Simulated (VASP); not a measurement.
Here is a VASP 6.6.1 calculation.

Contents of INCAR:

```
PREC = Accurate
ENCUT = 500
EDIFF = 1E-7
ISMEAR = -1
SIGMA = 0.1
LREAL = False
LASPH = True
NELM = 120
ALGO = Normal
ISIF = 3
LWAVE = False
LCHARG = False
GGA = RE
IBRION = 2
NSW = 80
EDIFFG = -0.01
GGA_COMPAT = False
NELMIN = 4
```

KPOINTS

```
Automatic mesh
0
Gamma
  7 7 7
```

POSCAR

```
Cs
1.0
    4.9225963477      0.0000000000      0.0000000000
    0.0000000000      4.9225963477      0.0000000000
    0.0000000000      0.0000000000      4.9225963477
Cs
1
Direct
    0.0000000000      0.0000000000      0.0000000000
```

Potentials or basis: VASP PAW PBE potentials, release 64 (Cs_sv).

Launch:

```console
$ cat potpaw_PBE.64/Cs_sv/POTCAR > POTCAR
$ mpirun -np 1 vasp_std > vasp.out
```

Problem. Predict the relaxed volume.

Solution. 140.15 Å³/atom.

Problem. What does it give for the space group after relaxing (to 0.1 Å)?

Solution. Pm-3m (No. 221).

Problem. What does it give for the relaxed cell?

Solution. a = 5.194 Å, b = 5.194 Å, c = 5.194 Å, α = 90.00°, β = 90.00°, γ = 90.00°.

Step by step:
```tsv
step	energy change (eV)	largest force (eV/Å)	pressure (GPa)	volume (Å³)
1	0.0000	0.0000	0.29	119.28
2	-0.0058	0.0000	0.22	122.99
3	-0.0158	0.0000	0.06	134.55
4	-0.0170	0.0000	0.01	140.15
```

Caveat: the volume moved by over 15 % at a fixed basis, so the end points are rough; the PAW data sets were made with another functional, which shifts forces and pressure a little.

Timing: the revPBE cell relaxation behind this took 1.7 min of wall time on one MPI rank of Intel Xeon 8259CL. The host was shared, so the time is rough.
